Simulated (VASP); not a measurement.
# Cr: relaxation of cell and atoms with PBE

Crystal: Cr.

```
Cr
1.0
     0.00000    1.99406    4.35930
     1.38710    0.00000    4.35930
     1.38710    1.99406    0.00000
Cr
2
Direct
  0.13178 0.13178 0.86822
  0.86822 0.86822 0.13178
```

```json
{"Program": "VASP 6.6.1", "Task": "relaxation of cell and atoms", "Functional": "PBE", "Potentials or basis": "VASP PAW PBE potentials, release 64 (Cr_pv)", "Cutoff": "600 eV", "k mesh": "8 × 8 × 8", "Occupations": "gaussian, width 0.1 eV", "Spin": "no spin polarisation", "Dipole correction": "no", "Further INCAR settings": "ALGO = Normal; EDIFF = 1e-06; IBRION = 2; EDIFFG = -0.04; NSW = 90; ISIF = 3"}
```

```yaml
Relaxed_volume: 12.03 Å³/atom
Relaxed_cell: a = 4.777 Å, b = 4.559 Å, c = 2.430 Å, α = 79.95°, β = 69.99°, γ = 30.05°
Space_group_after_relaxing_to_0.1_Å: Fmmm (No. 69)
Energy_gained_by_relaxing: 0.2 meV/atom
Ionic_steps: 2
Pressure_after_relaxing: 0.3 GPa
Band_gap_on_the_k_mesh: zero (bands 12 and 13 overlap by 1.04 eV)
```

Stress tensor (GPa, compression positive):
```
0.30 0.00 0.00
0.00 0.41 0.00
0.00 0.00 0.13
```

Step by step:
```tsv
step	energy change (eV)	largest force (eV/Å)	pressure (GPa)	volume (Å³)
1	0.0000	0.0048	-0.24	24.12
2	-0.0004	0.0007	0.28	24.05
```

Final structure:
```
CELL_PARAMETERS angstrom
0.00000 1.99260 4.34150
1.39012 0.00000 4.34150
1.39012 1.99260 0.00000
ATOMIC_POSITIONS crystal
Cr 0.13181 0.13181 0.86819
Cr 0.86819 0.86819 0.13181
```

Levels at points of the mesh, in eV from the Fermi level:
```
           k point  band 9  band 10  band 11  band 12  band 13  band 14  band 15  band 16
(0.00, 0.00, 0.00)   -2.07    -1.80    -1.49     0.10     0.77     0.79     1.08     1.15
(0.50, 0.00, 0.00)   -2.60    -2.42    -0.44     0.12     0.69     1.69     1.98     2.11
(0.50, 0.50, 0.00)   -2.66    -2.16    -1.09    -0.44    -0.24     0.95     0.96     1.10
(0.50, 0.00, 0.50)   -3.35    -0.81    -0.52     0.18     1.13     1.48     2.87     2.95
(0.00, 0.50, 0.50)   -2.82    -2.51    -1.79    -0.30     1.78     2.09     2.78     3.04
```

Wall time 48 s on 1 thread of Intel(R) Xeon(R) 6975P-C (Granite Rapids), with other jobs on the host, peak memory 0.19 GiB.

Caveat: the run has no spin polarisation. Spin polarisation is off, so any magnetic state and its effect on volume and gap are missing.
